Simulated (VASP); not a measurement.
# CuW3: single point with PBE

CuW3:

```
Cu W
1.0
     3.92318    0.00000    0.00000
     0.00000    3.92318    0.00000
     0.00000    0.00000    3.92318
Cu W
1 3
Direct
  0.00000 0.00000 0.00000
  0.00000 0.50000 0.50000
  0.50000 0.00000 0.50000
  0.50000 0.50000 0.00000
```

- Program: VASP 6.6.1
- Task: single point
- Functional: PBE
- Potentials or basis: VASP PAW PBE potentials, release 64 (Cu, W_sv)
- Cutoff: 600 eV
- k mesh: 6 × 6 × 6
- Occupations: fermi-dirac, width 0.05 eV
- Spin: no spin polarisation
- Dipole correction: no
- Further INCAR settings: ALGO = Normal; EDIFF = 1e-06; NBANDS = 34

- Pressure: 0.7 GPa
- Band gap on the k mesh: zero (an odd number of electrons rules out a gap without spin polarisation)

Levels at points of the mesh, in eV from the Fermi level:
| k point | band 25 | band 26 | band 27 | band 28 | band 29 | band 30 |
| --- | --- | --- | --- | --- | --- | --- |
| (0.00, 0.00, 0.00) | 2.06 | 2.06 | 2.06 | 2.41 | 2.41 | 2.41 |
| (0.50, 0.00, 0.00) | -0.41 | -0.41 | -0.11 | 0.53 | 1.28 | 1.64 |
| (0.50, 0.50, 0.00) | -2.13 | -0.16 | -0.16 | 0.90 | 0.90 | 0.94 |
| (0.50, 0.50, 0.50) | -0.09 | -0.09 | -0.09 | 1.00 | 1.66 | 1.66 |

Run time: 93 s on 1 thread of AMD EPYC 7R13, with other jobs on the host, peak memory 0.2 GiB.

Caveat: spin-orbit coupling is left out, which moves the levels of the heavy elements.
